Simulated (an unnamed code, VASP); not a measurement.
# One calculation of Sc, two programs

File INCAR:

```
PREC     = Accurate       # precision mode
ENCUT    = 500            # plane-wave cutoff, eV
EDIFF    = 1E-6           # SCF threshold, eV
ISMEAR   = -1             # smearing method
SIGMA    = 0.1            # smearing width, eV
LREAL    = False          # projectors in reciprocal space
LASPH    = True           # aspherical terms in the spheres
NELM     = 200            # most SCF steps
ALGO     = Normal         # electronic algorithm
ISIF     = 2              # what is computed and relaxed
LWAVE    = False          # write WAVECAR
LCHARG   = False          # write CHGCAR
ISPIN    = 2              # spin polarisation
MAGMOM   = 0.99           # initial moments
LORBIT   = 11             # projections on sites
LMAXMIX  = 4              # l up to which the mixer works
LDAU     = True           # DFT+U
LDAUTYPE = 2            
LDAUL    = 2              # shell
LDAUU    = 4.5            # U, eV
LDAUJ    = 0            
LDAUPRINT= 1            
GGA      = PS             # functional
IVDW     = 12             # dispersion correction
NBANDS   = 16             # bands
GGA_COMPAT= False
```

KPOINTS

```
Automatic mesh
0
Gamma
  10 10 10
```

File POSCAR:

```
Sc
1.0
    3.1961226510      0.0000000000      0.0000000000
    1.5980613255      2.7679234094      0.0000000000
    1.5980613255      0.9226411365      2.6096232168
Sc
1
Direct
    0.0000000000      0.0000000000      0.0000000000
```

input.yaml

```yaml
crystal:
  lattice: { a: 3.196122651, b: 3.196122651, c: 3.196122651, alpha: 60.0, beta: 60.0, gamma: 60.0 }
  atoms:
    - { symbol: Sc, position: [0.0, 0.0, 0.0], spin: 0.5 }
kpoints:
  mp_grid: { grid: [10, 10, 10] }
scf:
  occupations: { method: fermi_dirac, width: 0.1 }
hamiltonian:
  xc: pbesol
  dispersion: d3bj
  pseudopotentials:
    kind: all_electron
    lapw: { basis_error: 0.001, muffin_tin_radii: { Sc: 1.119 } }
  hubbard:
    occupation_matrices:
      s0_up:
        matrix:
          - [0.244024, 0.220418, 0.253767, 0.164013, -0.158095]
          - [0.220418, 0.570333, 0.357852, -0.17784, 0.131086]
          - [0.253767, 0.357852, 0.342548, 0.075754, -0.086105]
          - [0.164013, -0.17784, 0.075754, 0.485141, -0.407324]
          - [-0.158095, 0.131086, -0.086105, -0.407324, 0.377954]
      s0_down:
        matrix:
          - [0.02, 0.0, 0.0, 0.0, 0.0]
          - [0.0, 0.02, 0.0, 0.0, 0.0]
          - [0.0, 0.0, 0.02, 0.0, 0.0]
          - [0.0, 0.0, 0.0, 0.02, 0.0]
          - [0.0, 0.0, 0.0, 0.0, 0.02]
    sites:
      - { site: 0, l: d, u_eff: 4.5, starting_ns: [{ spin: up, occupation_matrix: s0_up }, { spin: down, occupation_matrix: s0_down }] }
    double_counting: fll
    projectors: atomic
magnetization:
  spin_polarized: true
output:
  forces: true
  stress: true
  eigenvalues: true
  hubbard: {}
```

Alike in both runs: task single point; functional PBEsol; dispersion D3(BJ); k mesh 10 × 10 × 10; occupations fermi-dirac, width 0.1 eV; collinear spin; Hubbard terms Sc d U = 4.5 eV.

```csv
,VASP,unnamed code
version,VASP 6.6.1,unnamed code
potentials or method,"VASP PAW PBE potentials, release 64 (Sc_sv), cutoff 500 eV","all-electron LAPW, scalar-relativistic"
```

```csv
,VASP,unnamed code,unnamed code less VASP
gap on the k mesh at the Fermi level (eV),none,none,-
pressure (GPa),8.8,12.1,+3.28
net moment per atom (μB),0.01,2.10,+2.097
size of the moment on the site where the two differ most (μB),0.00,0.90,+0.893
```

The net moments are unlike, so the other rows may belong to different states. VASP's potentials were made for PBE, not for PBEsol. Site moments also hang on the region over which each program counts them. The programs project onto different local orbitals, so the same U acts differently, and such runs can settle in different states. A gap of «none» marks a metal or a gap that the smearing closes. The unnamed code ran all-electron here, and VASP with PAW potentials.

Noted on the unnamed code's run: U is the effective U less J, on atomic orbitals that reach past the spheres.

Time and hardware:

- unnamed code: 75 s of wall time on 1 thread of an AMD EPYC 9R45 (Zen 5), started by `dft run input.yaml --threads 1 --pin off --max-ram 2560MiB --backend cpu --events-out ev --progress --plain --runs-dir out`.

Each run was timed once on a host shared with other jobs, which can slow it. A run may also have computed things that aren't shown. The unnamed code was a development build.
